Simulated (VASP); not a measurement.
## Ti: elastic constants with PBEsol

The system is Ti.

```
Ti
1.0
     2.95000    0.00000    0.00000
    -1.47500    2.55477    0.00000
     0.00000    0.00000    4.68000
Ti
2
Direct
  0.66667 0.33333 0.75000
  0.33333 0.66667 0.25000
```

| Property | Result |
| --- | --- |
| Program | VASP 6.6.1 |
| Task | elastic constants |
| Functional | PBEsol |
| Potentials or basis | VASP PAW PBE potentials, release 64 (Ti_sv) |
| Cutoff | 600 eV |
| k mesh | 7 × 7 × 5 |
| Occupations | fermi-dirac, width 0.05 eV |
| Spin | no spin polarisation |
| Dipole correction | no |
| Ions in elastic constants | relaxed |
| Further INCAR settings | ALGO = Fast; EDIFF = 1e-08; IBRION = 6; POTIM = 0.015; NSW = 1; ISIF = 3 |

```
Voigt bulk modulus            : 97 GPa
Highest phonon frequency at Γ : 133 cm⁻¹
```

Phonon frequencies in cm⁻¹ (negative: imaginary):
```tsv
q point	frequencies
(0.000, 0.000, 0.000)	0 0 0 126 126 133
```

Elastic tensor in Voigt notation (GPa, in the Cartesian axes of the cell as first typed):
```
143  77  66   0   0   0
 77 143  66   0   0   0
 66  66 172   0   0   0
  0   0   0  37   0   0
  0   0   0   0  37   0
  0   0   0   0   0  33
```

Clamped-ion elastic tensor (GPa):
```
169  51  66   0   0   0
 51 169  66   0   0   0
 66  66 172   0   0   0
  0   0   0  37   0   0
  0   0   0   0  37   0
  0   0   0   0   0  59
```

It took 17 min on 1 thread of Intel(R) Xeon(R) 6975P-C (Granite Rapids), on a shared host, peak memory 0.23 GiB.

On the elastic constants: the cell is under a tension of 5.7 GPa (a pressure of −5.7 GPa), the mean of the first three numbers on the first "in kB" line of OUTCAR. By convention, VASP's IBRION = 6 tables give the curvature of the energy in logarithmic strain, while the moduli and stability follow from the slopes of stress against strain. In a stressed cell the two differ by the pressure in the nine constants of the upper-left block (C11, C12, …, C33). So 5.7 GPa was taken from those nine, and the others, such as C44, are unchanged. That makes C11 143 GPa in place of 149, and the Voigt bulk modulus 97 GPa in place of 103.

Caveat: the cell is under stress, which shifts elastic constants; the PAW data sets were made with another functional, which shifts forces and pressure a little.
